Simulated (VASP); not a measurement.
# K16Br15 (a cell with a defect) in VASP: single point with LDA

Aim: the single point of K16Br15 (a cell with a defect) with LDA.

Everything below comes from runs of VASP 6.6.1. Logs are shortened: lines on timing, memory, paths and dates and some standing lists are left out, and cuts for length are marked.

### Step 1. The cell of the first run

The cell holds a defect, 31 atoms: a = 11.035 Å, b = 11.035 Å, c = 11.035 Å, α = 109.47°, β = 109.47°, γ = 109.47°.

### Step 2. Single point, LDA

INCAR reads:

```
  ALGO = Normal
  EDIFF = 1E-6
  ENCUT = 520
  ISIF = 2
  ISMEAR = 0
  LASPH = T
  LCHARG = T
  LELF = T
  LREAL = Auto
  LVHAR = T
  LWAVE = F
  NBANDS = 146
  NELECT = 248.0
  NELM = 60
  PREC = Accurate
  SIGMA = 0.02
```

KPOINTS reads:

```
Automatic mesh
0
Gamma
  2 2 2
  0.5 0.5 0.5
```

POSCAR reads:

```
K16Br15
1.0
   -6.3712539802     -6.3712539802      6.3712539802
    6.3712539802     -6.3712539802     -6.3712539802
    6.3712539802      6.3712539802      6.3712539802
K Br
16 15
Direct
    0.2527145370      0.7527145386      0.0103224577
   -0.0209276699      0.7691772319      0.2482495604
    0.4941830933      0.4941830933     -0.0116338166
    0.2691773088      0.4790724102      0.2482497174
   -0.0174573169      0.4825426061      0.4858133908
    0.7544358638      0.7544358638      0.5088717245
    0.5051386289      0.7529266632      0.7580652906
   -0.0058169083     -0.0058169083     -0.0116338166
    0.7576079238      0.2576079223      0.0103224577
    0.4988895451      0.2508669416      0.2497564851
    0.2544358622      0.2544358622      0.5088717245
   -0.0008583868      0.2611637372      0.7603053520
    0.7611637387      0.4991416148      0.7603053520
    0.7508670216     -0.0011104564      0.2497565636
    0.5032707078      0.0032707062      0.4858133124
    0.2529267402      0.0051386274      0.7580653691
    0.0336995669      0.5336994900      0.0673990554
    0.0067993679      0.7431425611      0.7454914707
    0.5112422939      0.5048974676      0.5161397600
    0.2431426380      0.5067993695      0.7454915492
    0.7424308487      0.7471686916     -0.0104004644
    0.5040619178      0.7445050872      0.2511194036
    0.0048974660      0.0112422139      0.5161396815
    0.7496952742      0.2496953512      0.4993906239
    0.5023489112      0.2386921012      0.7454914707
    0.2471686115      0.2424308472     -0.0104005428
    0.0066143180      0.2470574874      0.2511194036
    0.7470575674      0.5066143196      0.2511194821
    0.7386921813      0.0023489097      0.7454915492
    0.4995600568     -0.0004400233     -0.0008799681
    0.2445052426      0.0040619947      0.2511194821
```

Potentials or basis: VASP PAW LDA potentials, release 64 (K_sv, Br).

The run is started by

```
$ cat potpaw_LDA.64/K_sv/POTCAR potpaw_LDA.64/Br/POTCAR > POTCAR
$ mpirun -np 1 vasp_std > vasp.out
```

OUTCAR:

```text
EDIFF = 1E-6
   ENCUT = 520
   ISIF = 2
   ISMEAR = 0
   LASPH = T
   LREAL = Auto
   NELECT = 248.0
   NELM = 60
   PREC = Accurate

 ion  position               nearest neighbor table
   1  0.253  0.753  0.010-  31 3.19  22 3.19  17 3.20  20 3.20  18 3.20  30 3.22
   2  0.979  0.769  0.248-  21 3.03  17 3.08  23 3.10  28 3.18  31 3.18
   3  0.494  0.494  0.988-  26 3.19  21 3.19  22 3.21  28 3.21  20 3.23  25 3.23
   4  0.269  0.479  0.248-  26 3.03  17 3.08  19 3.10  22 3.18  27 3.18
   5  0.983  0.483  0.486-  24 3.06  27 3.16  28 3.16  18 3.17  20 3.17
   6  0.754  0.754  0.509-  28 3.18  22 3.18  23 3.19  19 3.19  29 3.19  18 3.19
   7  0.505  0.753  0.758-  21 3.02  30 3.14  19 3.16  29 3.16  20 3.16
   8  0.994  0.994  0.988-  21 3.19  26 3.19  27 3.21  31 3.21  29 3.23  18 3.23
   9  0.758  0.258  0.010-  28 3.19  27 3.19  17 3.20  29 3.20  25 3.20  30 3.22
  10  0.499  0.251  0.250-  24 3.20  30 3.20  31 3.20  28 3.20  26 3.21  19 3.24
  11  0.254  0.254  0.509-  31 3.18  27 3.18  23 3.19  19 3.19  20 3.19  25 3.19
  12  0.999  0.261  0.760-  26 3.17  24 3.18  23 3.19  29 3.22  20 3.22
  13  0.761  0.499  0.760-  21 3.17  24 3.18  19 3.19  18 3.22  25 3.22
  14  0.751  0.999  0.250-  24 3.20  30 3.20  27 3.20  22 3.20  21 3.21  23 3.24
  15  0.503  0.003  0.486-  24 3.06  31 3.16  22 3.16  25 3.17  29 3.17
  16  0.253  0.005  0.758-  26 3.02  30 3.14  23 3.16  18 3.16  25 3.16
  17  0.034  0.534  0.067-   4 3.08   2 3.08   9 3.20   1 3.20
  18  0.007  0.743  0.745-  16 3.16   5 3.17   6 3.19   1 3.20  13 3.22   8 3.23
  19  0.511  0.505  0.516-   4 3.10   7 3.16  13 3.19  11 3.19   6 3.19  10 3.24
  20  0.243  0.507  0.745-   7 3.16   5 3.17  11 3.19   1 3.20  12 3.22   3 3.23
  21  0.742  0.747  0.990-   7 3.02   2 3.03  13 3.17   8 3.19   3 3.19  14 3.21
  22  0.504  0.745  0.251-  15 3.16   6 3.18   4 3.18   1 3.19  14 3.20   3 3.21
  23  0.005  0.011  0.516-   2 3.10  16 3.16  12 3.19   6 3.19  11 3.19  14 3.24
  24  0.750  0.250  0.499-   5 3.06  15 3.06  13 3.18  12 3.18  10 3.20  14 3.20
  25  0.502  0.239  0.745-  16 3.16  15 3.17  11 3.19   9 3.20  13 3.22   3 3.23
  26  0.247  0.242  0.990-  16 3.02   4 3.03  12 3.17   8 3.19   3 3.19  10 3.21
  27  0.007  0.247  0.251-   5 3.16  11 3.18   4 3.18   9 3.19  14 3.20   8 3.21
  28  0.747  0.507  0.251-   5 3.16   6 3.18   2 3.18   9 3.19  10 3.20   3 3.21
  29  0.739  0.002  0.745-   7 3.16  15 3.17   6 3.19   9 3.20  12 3.22   8 3.23
  30  0.500  1.000  0.999-   7 3.14  16 3.14  14 3.20  10 3.20   1 3.22   9 3.22
  31  0.245  0.004  0.251-  15 3.16  11 3.18   2 3.18   1 3.19  10 3.20   8 3.21

  LATTYP: Found a body centered cubic cell.
 ALAT       =    12.7425079604

  Lattice vectors:

 A1 = (  -6.3712539802,  -6.3712539802,   6.3712539802)
 A2 = (   6.3712539802,  -6.3712539802,  -6.3712539802)
 A3 = (   6.3712539802,   6.3712539802,   6.3712539802)

Analysis of symmetry for initial positions (statically):
=====================================================================
 Subroutine PRICEL returns:
 Original cell was already a primitive cell.

 Routine SETGRP: Setting up the symmetry group for a
 body centered cubic supercell.

 Subroutine GETGRP returns: Found  4 space group operations
 (whereof  2 operations were pure point group operations)
 out of a pool of 48 trial point group operations.

The static configuration has the point symmetry C_2 .
 The point group associated with its full space group is C_2v.

Analysis of symmetry for dynamics (positions and initial velocities):
=====================================================================
 Subroutine PRICEL returns:
 Original cell was already a primitive cell.

 Routine SETGRP: Setting up the symmetry group for a
 body centered cubic supercell.

 Subroutine GETGRP returns: Found  4 space group operations
 (whereof  2 operations were pure point group operations)
 out of a pool of 48 trial point group operations.

The dynamic configuration has the point symmetry C_2 .
 The point group associated with its full space group is C_2v.

 Subroutine INISYM returns: Found  4 space group operations
 (whereof  2 operations are pure point group operations),
 and found     1 'primitive' translations

----------------------------------------------------------------------------------------

                                     Primitive cell

  volume of cell :    1034.5101

  direct lattice vectors                    reciprocal lattice vectors
    -6.371253980 -6.371253980  6.371253980     0.000000000 -0.078477487  0.078477487
     6.371253980 -6.371253980 -6.371253980     0.078477487 -0.078477487  0.000000000
[... 73 lines left out ...]

 KPOINTS: Automatic mesh

Automatic generation of k-mesh.
 Grid dimensions read from file:
 generate k-points for:    2    2    2

 Generating k-lattice:

  Cartesian coordinates                     Fractional coordinates (reciprocal lattice)
     0.000000000 -0.039238743  0.039238743     0.500000000  0.000000000  0.000000000
     0.039238743 -0.039238743  0.000000000     0.000000000  0.500000000  0.000000000
     0.039238743  0.000000000  0.039238743     0.000000000  0.000000000  0.500000000

  Length of vectors
     0.055491963  0.055491963  0.055491963

  Shift w.r.t. Gamma in fractional coordinates (k-lattice)
     0.500000000  0.500000000  0.500000000

 Subroutine IBZKPT returns following result:
 ===========================================

 Found      3 irreducible k-points:

 Following reciprocal coordinates:
            Coordinates               Weight
  0.250000  0.250000  0.250000      2.000000
 -0.250000  0.250000  0.250000      4.000000
  0.250000  0.250000 -0.250000      2.000000
   k-points           NKPTS =      3   k-points in BZ     NKDIM =      3   number of bands    NBANDS=    146
   number of dos      NEDOS =    301   number of ions     NIONS =     31
   total plane-waves  NPLWV = 592704
   dimension x,y,z NGX =    84 NGY =   84 NGZ =   84
   dimension x,y,z NGXF=   168 NGYF=  168 NGZF=  168
   ions per type =              16  15
   NGX,Y,Z   is equivalent  to a cutoff of  12.65, 12.65, 12.65 a.u.
   NGXF,Y,Z  is equivalent  to a cutoff of  25.31, 25.31, 25.31 a.u.
 SYSTEM =  unknown system
   PREC   = accura    normal or accurate (medium, high low for compatibility)
   ISTART =      0    job   : 0-new  1-cont  2-samecut
   ICHARG =      2    charge: 1-file 2-atom 10-const
   ISPIN  =      1    spin polarized calculation?
   LNONCOLLINEAR =      F non collinear calculations
   LSORBIT =      F    spin-orbit coupling
   LASPH  =      T    aspherical Exc in radial PAW
   ENCUT  =  520.0 eV  38.22 Ry    6.18 a.u.  20.52 20.52 20.52*2*pi/ulx,y,z
   NELM   =     60;   NELMIN=  2; NELMDL= -5     # of ELM steps
   EDIFF  = 0.1E-05   stopping-criterion for ELM
   LREAL  =      T    real-space projection
   EDIFFG = 0.1E-04   stopping-criterion for IOM
   NSW    =      0    number of steps for IOM
   IBRION =     -1    ionic relax: 0-MD 1-quasi-New 2-CG
   NFREE  =      0    steps in history (QN), initial steepest desc. (CG)
   ISIF   =      2    stress and relaxation
   ISYM   =      2    0-nonsym 1-usesym 2-fastsym
   POTIM  = 0.5000    time-step for ionic-motion
   TEBEG  =    0.0;   TEEND  =   0.0 temperature during run
   PSTRESS=    0.0 pullay stress
   NELECT =     248.0000    total number of electrons
   NUPDOWN=      -1.0000    fix difference up-down
   EMIN   =  10.00;   EMAX   =-10.00  energy-range for DOS
   EFERMI =   0.00;   METHOD = LEGACY
   ISMEAR =     0;   SIGMA  =   0.02  broadening in eV -4-tet -1-fermi 0-gaus
   EFERMI_NEDOS =   21; number of points for ismear=-14 and -15
   IALGO  =     38    algorithm
   IMIX   =      4    mixing-type and parameters
     AMIX     =   0.40;   BMIX     =  1.00
     AMIX_MAG =   1.60;   BMIX_MAG =  1.00
  volume/ion in A,a.u.               =      33.37       225.20
  Fermi-wavevector in a.u.,A,eV,Ry     =   1.016983  1.921820 14.071893  1.034255
  Thomas-Fermi vector in A             =   2.150358
   LORBIT       =      0    0 simple, 1 ext, 2 COOP (PROOUT), +10 PAW based schemes
   GGA     = CA    functional components
   LHFCALC =     F    Hartree Fock is set to
   AEXX    =    0.0000 exact exchange contribution
   IVDW    =     0    specifies the selected vdW correction
   LEPSILON=     F    determine dielectric tensor
   LRPA    =     F    only Hartree local field effects (RPA)
 non-spin polarized calculation
 Gauss-broadening in eV      SIGMA  =   0.02
  energy-cutoff  :      520.00
  volume of cell :     1034.51
 maximum number of plane-waves:     27920
 NGX is ok and might be reduce to    84

 number of electron     247.9999999 magnetization

 Free energy of the ion-electron system (eV)
  ---------------------------------------------------
  ext. energy  EPLUGINS =         0.00000000
  ---------------------------------------------------
  free energy    TOTEN  =      -105.43223031 eV

  energy without entropy =     -105.43223031  energy(sigma->0) =     -105.43223031

 E-fermi :  -1.4957     XC(G=0):  -8.0918

 val. band max:       -1.5876231971   @ k =  -0.2500   0.2500   0.2500
 cond. band min:       2.7114682723   @ k =   0.2500   0.2500  -0.2500
 fundamental gap:      4.2990914695
 Fermi energy:        -1.4956883340

 k-point     1 :       0.2500    0.2500    0.2500
  band No.  band energies     occupation
      1     -28.9696      2.00000
      2     -28.9680      2.00000
      3     -28.9618      2.00000
      4     -28.9615      2.00000
      5     -28.8710      2.00000
      6     -28.8706      2.00000
[... 406 lines left out ...]
    135       4.9278      0.00000
    136       5.0004      0.00000
 [bands above 136 left out]

------------------------ aborting loop because EDIFF is reached ----------------------------------------

  FORCE on cell =-STRESS in cart. coord.  units (eV):
  Direction    XX          YY          ZZ          XY          YZ          ZX
  --------------------------------------------------------------------------------------
  -------------------------------------------------------------------------------------
  Total       -3.0235455     -3.8186541     -3.0235455      0.0000000      0.0000000     -0.5401226
  in kB       -4.6826570     -5.9140659     -4.6826570      0.0000000      0.0000000     -0.8365043
  external PRESSURE =      -5.0931266 kB  Pullay stress =       0.0000000 kB

 VOLUME and BASIS-vectors are now :
 -----------------------------------------------------------------------------
  energy-cutoff  :      520.00
  volume of cell :     1034.51
      direct lattice vectors                 reciprocal lattice vectors
    -6.371253980 -6.371253980  6.371253980     0.000000000 -0.078477487  0.078477487
     6.371253980 -6.371253980 -6.371253980     0.078477487 -0.078477487  0.000000000
     6.371253980  6.371253980  6.371253980     0.078477487  0.000000000  0.078477487

 POSITION                                       TOTAL-FORCE (eV/Angst)
 -----------------------------------------------------------------------------------
      3.25139     -6.34008     -3.11986        -0.016632     -0.019693     -0.016632
      0.24437     -9.55688      2.91896        -0.047820     -0.000000      0.059552
      6.29713     -0.00000      6.29713         0.012647     -0.000000      0.012647
      2.91896     -3.18563      0.24437         0.059552     -0.000000     -0.047820
     -0.09039     -6.23919      6.28087         0.026882      0.014057      0.026882
      3.24215     -6.37125      3.24215        -0.000454     -0.000000     -0.000454
[... 23 lines left out ...]
      9.55127     -3.18563      3.18002         0.008544      0.000000      0.008544
      0.06802      0.01626      3.13187        -0.015292      0.020853      0.028031
 -----------------------------------------------------------------------------------
    total drift:                                0.016192      0.000964      0.003249

  FREE ENERGIE OF THE ION-ELECTRON SYSTEM (eV)
  ---------------------------------------------------
  free  energy   TOTEN  =      -105.4322303118 eV

  energy  without entropy=     -105.4322303118  energy(sigma->0) =     -105.43223031
```

Wall time 22 min (1 thread of Intel Xeon (Emerald Rapids), shared host); peak memory 0.88 GiB.

Results:

- Free energy: -105.4322 eV
- Largest force: 0.345 eV/Å

Forces on the atoms (eV/Å):
```
K   -0.017 -0.020 -0.017
K   -0.048  0.000  0.060
K    0.013  0.000  0.013
K    0.060  0.000 -0.048
K    0.027  0.014  0.027
K    0.000  0.000  0.000
K   -0.005  0.000  0.021
K    0.013  0.000  0.013
K   -0.017  0.020 -0.017
K    0.002  0.000  0.020
K    0.000  0.000  0.000
K    0.051  0.000  0.029
K    0.029  0.000  0.051
K    0.020  0.000  0.002
K    0.027 -0.014  0.027
K    0.021  0.000 -0.005
Br  -0.244  0.000 -0.244
Br   0.014 -0.007 -0.011
Br  -0.003  0.000 -0.022
Br  -0.011 -0.007  0.014
Br   0.017  0.000  0.033
Br   0.028  0.021 -0.015
Br  -0.022  0.000 -0.003
Br   0.003  0.000  0.003
Br   0.014  0.007 -0.011
Br   0.033  0.000  0.017
Br   0.028 -0.021 -0.015
Br  -0.015 -0.021  0.028
Br  -0.011  0.007  0.014
Br   0.009  0.000  0.009
Br  -0.015  0.021  0.028
```

Levels at points of the mesh, in eV from the Fermi level:
| k point | band 122 | band 123 | band 124 | band 125 | band 126 | band 127 |
| --- | --- | --- | --- | --- | --- | --- |
| (0.25, 0.25, 0.25) | -0.25 | -0.21 | -0.19 | 4.39 | 5.45 | 5.47 |

Caveat: the cell carries a net charge on a neutralising background, which shifts energy and pressure; the cell is charged against a uniform background, so pressure and absolute levels hang on convention.
